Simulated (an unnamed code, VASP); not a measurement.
HfH in VASP and in the unnamed code

```xyz
2
Lattice="0.0000 2.2643 2.2643 2.2643 0.0000 2.2643 2.2643 2.2643 0.0000" Properties=species:S:1:pos:R:3 pbc="T T T"
Hf    0.0000    0.0000    0.0000
H     2.2643    2.2643    2.2643
```

Change from the starting cell: species swapped into the NaH type (Fm-3m, No. 225).

Alike in both runs: functional PBE; k mesh 6 × 6 × 6; occupations gaussian, width 0.1 eV; no spin polarisation.

The unnamed code relaxed the structure, and its values are those at the end. VASP's run is a single point on that final structure, the one shown.

|  | VASP | unnamed code |
| --- | --- | --- |
| version | VASP 6.6.1 | unnamed code |
| potentials or method | VASP PAW PBE potentials, release 64 (Hf_pv, H) | scalar-relativistic, plane waves, PAW |
| plane-wave cutoff (eV) | 520 | 420 |
| valence electrons in the cell | 11 | 27 |

|  | VASP | unnamed code | unnamed code less VASP |
| --- | --- | --- | --- |
| gap on the k mesh at the Fermi level (eV) | none | none | - |
| pressure (GPa) | -0.9 | -0.2 | +0.70 |

A gap of «none» marks a metal or a gap that the smearing closes. VASP's potentials hold 11 valence electrons a cell and the unnamed code's 27, so a difference there can come from the potentials and not from the codes.

The k mesh is coarse, so the values compare programs but aren't converged. Spin-orbit coupling is off throughout.

Cost of the runs:

- unnamed code: 4.1 s of wall time on 1 thread of an Arm Neoverse V1, started by `dft run input.yaml --threads 1 --pin off --max-ram 2560MiB --backend cpu --events-out ev --progress --plain --runs-dir out`.

Each run was timed once on a shared host, so it is rough. The unnamed code's time covers its whole relaxation, of 5 steps. The unnamed code was a development build. These times show the scale of the cost.
